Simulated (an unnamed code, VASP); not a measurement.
Two plane-wave programs on Ba3TaH9

INCAR

```
SYSTEM = Ba3TaH9
PREC = Accurate
ENCUT = 500
EDIFF = 1E-7
ISMEAR = 0
SIGMA = 0.1
LREAL = .False.
LASPH = .True.
NELM = 120
ALGO = Normal
ISIF = 3
LWAVE = .False.
LCHARG = .False.
GGA = PE
IBRION = 2
NSW = 90
EDIFFG = -0.04
GGA_COMPAT = .False.
NELMIN = 4
```

Contents of KPOINTS:

```
Automatic mesh
0
Gamma
  3 3 2
  0 0 0
```

The input POSCAR:

```
Ba3TaH9
1.0
    6.4439100000      0.0000000000      0.0000000000
   -3.2219550000      5.5805897600      0.0000000000
    0.0000000000      0.0000000000      8.1193266000
Ba Ta H
3 1 9
Direct
    0.6666666700      0.3333333300      0.6666666700
    0.0000000000      0.0000000000      0.0000000000
    0.3333333300      0.6666666700      0.3333333300
    0.0000000000      0.0000000000      0.5000000000
    0.1666666700      0.3333333300      0.6666666700
    0.6666666700      0.8333333300      0.6666666700
    0.1666666700      0.8333333300      0.6666666700
    0.5000000000      0.0000000000      0.0000000000
    0.0000000000      0.5000000000      0.0000000000
    0.5000000000      0.5000000000      0.0000000000
    0.8333333300      0.6666666700      0.3333333300
    0.3333333300      0.1666666700      0.3333333300
    0.8333333300      0.1666666700      0.3333333300
```

Input for the unnamed code:

```yaml
crystal:
  lattice:
    - [6.44391, 0.0, 0.0]
    - [-3.221955, 5.58058976, 0.0]
    - [0.0, 0.0, 8.1193266]
  atoms:
    - { symbol: Ba, position: [0.66666667, 0.33333333, 0.66666667] }
    - { symbol: Ba, position: [0.0, 0.0, 0.0] }
    - { symbol: Ba, position: [0.33333333, 0.66666667, 0.33333333] }
    - { symbol: Ta, position: [0.0, 0.0, 0.5] }
    - { symbol: H, position: [0.16666667, 0.33333333, 0.66666667] }
    - { symbol: H, position: [0.66666667, 0.83333333, 0.66666667] }
    - { symbol: H, position: [0.16666667, 0.83333333, 0.66666667] }
    - { symbol: H, position: [0.5, 0.0, 0.0] }
    - { symbol: H, position: [0.0, 0.5, 0.0] }
    - { symbol: H, position: [0.5, 0.5, 0.0] }
    - { symbol: H, position: [0.83333333, 0.66666667, 0.33333333] }
    - { symbol: H, position: [0.33333333, 0.16666667, 0.33333333] }
    - { symbol: H, position: [0.83333333, 0.16666667, 0.33333333] }
basis:
  ecutwfc: 420
kpoints:
  mp_grid: { grid: [3, 3, 2] }
hamiltonian:
  xc: pbe
scf:
  occupations: { method: gaussian, width: 0.1 }
  lower_state_search: "off"
output:
  forces: true
  stress: true
  eigenvalues: true
relax:
  adjacent_minimum: "off"
  f_tol: 0.04
  max_steps: 70
  cell: { stress_tol: 0.4 }
```

Alike in both runs: task relaxation of cell and atoms; functional PBE; k mesh 3 × 3 × 2; occupations gaussian, width 0.1 eV; no spin polarisation.

```csv
,VASP,unnamed code
version,VASP 6.6.1,unnamed code
potentials or method,"VASP PAW PBE potentials, release 64 (Ba_sv, Ta_sv_GW, H)","scalar-relativistic, plane waves, PAW"
plane-wave cutoff (eV),500,420
valence electrons in the cell,52,52
```

VASP gave:

```
gap on the k mesh at the Fermi level, each at its own relaxed structure (eV)  : none
relaxed volume (Å³/atom)                                                      : 16.21
relaxed length of the cell vector where the two differ most in proportion (Å) : 5.827
```

Q: Which values does the unnamed code return?

A: gap on the k mesh at the Fermi level, each at its own relaxed structure (eV): none; relaxed volume (Å³/atom): 15.98; relaxed length of the cell vector where the two differ most in proportion (Å): 5.793.

A gap of «none» marks a metal or a gap that the smearing closes.

The k mesh is coarse, so the values compare programs but aren't converged. Spin-orbit coupling is off throughout. Noted on VASP's run: the volume moved by over 15 %.

Time and hardware:

- unnamed code: 76 s of wall time on 1 thread of an Arm Neoverse N1, started by `dft run input.yaml --threads 1 --pin off --max-ram 2560MiB --backend cpu --events-out ev --progress --plain --runs-dir out`.

Each run was timed once on a host shared with other jobs, which can slow it. The unnamed code's time covers its whole relaxation, of 7 steps. The unnamed code was a development build.
